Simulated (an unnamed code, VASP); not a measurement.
**One calculation of OsBrCl, two programs**

```
CELL_PARAMETERS angstrom
3.54069 0.00000 0.00000
-1.77035 3.06633 0.00000
0.00000 0.00000 30.36129
ATOMIC_POSITIONS crystal
Os 0.33333 0.66667 0.28979
Cl 0.66667 0.33333 0.35043
Br 0.66667 0.33333 0.24907
```

Alike in both runs: task single point; functional HSE06; k mesh 6 × 6 × 1; no spin polarisation.

|  | VASP | unnamed code |
| --- | --- | --- |
| version | VASP 6.6.1 | unnamed code |
| potentials or method | VASP PAW PBE potentials, release 64 (Os, Cl, Br) | plane waves, PAW |
| plane-wave cutoff (eV) | 520 | 420 |
| occupations | gaussian, width 0.01 eV | fixed |
| valence electrons in the cell | 22 | 30 |

|  | VASP | unnamed code | unnamed code less VASP |
| --- | --- | --- | --- |
| gap on the k mesh at the Fermi level (eV) | 1.41 | 1.41 | -0.005 |
| rms of the force components (eV/Å) | 0.192 | 0.152 | -0.0405 |

Atom by atom the forces differ by 0.054 eV/Å (rms over components). VASP's potentials hold 22 valence electrons a cell and the unnamed code's 30, so a difference there can come from the potentials and not from the codes. The unnamed code's warnings: stress exchange threshold loose, stress scf threshold loose.

Spin-orbit coupling is off throughout.

Cost of the runs:

|  | VASP | unnamed code |
| --- | --- | --- |
| wall time | not given | 132 s |
| run on | 1 core | 4 threads |
| processor | AMD EPYC 7571 | Arm Neoverse V2 |
| launch command | `mpirun -np 1 vasp_std > vasp.out` | `dft run input.yaml --threads 4 --pin off --max-ram 5529MiB --backend cpu --events-out ev --progress --plain --runs-dir out` |

Each run was timed once on a host shared with other jobs, which can slow it. A run may also have computed things that aren't shown. The unnamed code was a development build. These times show the scale of the cost.
